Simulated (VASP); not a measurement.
## GaWSe2N (an interface model): single point with PBEsol+D4

The system is GaWSe2N (an interface model).

```
CELL_PARAMETERS angstrom
3.21377 0.00000 0.00000
-1.60689 2.78321 0.00000
0.00000 0.00000 21.56000
ATOMIC_POSITIONS crystal
Se 0.66667 0.33333 0.34964
Se 0.66667 0.33333 0.50656
W 0.33333 0.66667 0.42814
Ga 0.33333 0.66667 0.64814
N 0.00000 0.00000 0.64916
```

```
Program                : VASP 6.6.1
Task                   : single point
Functional             : PBEsol
Dispersion             : D4
Potentials or basis    : VASP PAW PBE potentials, release 64 (Se, W_sv, Ga_d, N)
Cutoff                 : 520 eV
k mesh                 : 12 × 12 × 1
Occupations            : gaussian, width 0.04 eV
Spin                   : no spin polarisation
Dipole correction      : yes
Further INCAR settings : ALGO = Normal; EDIFF = 1e-06; NBANDS = 30; NELMDL = -8
```

| Quantity | Value |
| --- | --- |
| Largest force | 0.063 eV/Å |
| Band gap on the k mesh | 1.59 eV (least direct gap 1.88 eV) |
| Dispersion energy per atom | -0.199 eV |

Forces on the atoms (eV/Å):
```
Se   0.000  0.000 -0.063
Se   0.000  0.000  0.062
W    0.000  0.000 -0.002
Ga   0.000  0.000  0.002
N    0.000  0.000  0.000
```

Levels at points of the mesh, in eV from the valence-band top:
| k point | band 19 | band 20 | band 21 | band 22 | band 23 | band 24 | band 25 | band 26 |
| --- | --- | --- | --- | --- | --- | --- | --- | --- |
| (0.00, 0.00, 0.00) | -1.08 | -0.90 | -0.90 | -0.58 | 2.10 | 3.16 | 3.16 | 3.32 |
| (0.50, 0.00, 0.00) | -2.50 | -1.23 | -0.86 | -0.76 | 2.72 | 2.78 | 3.25 | 4.32 |

Wall time 3 min on 1 thread of AMD EPYC 7R43 64-Core Processor (Zen 3), with other jobs on the host, peak memory 0.34 GiB.

Caveat: the PAW data sets were made with another functional, which shifts forces and pressure a little; spin-orbit coupling is left out, which moves the levels of the heavy elements.
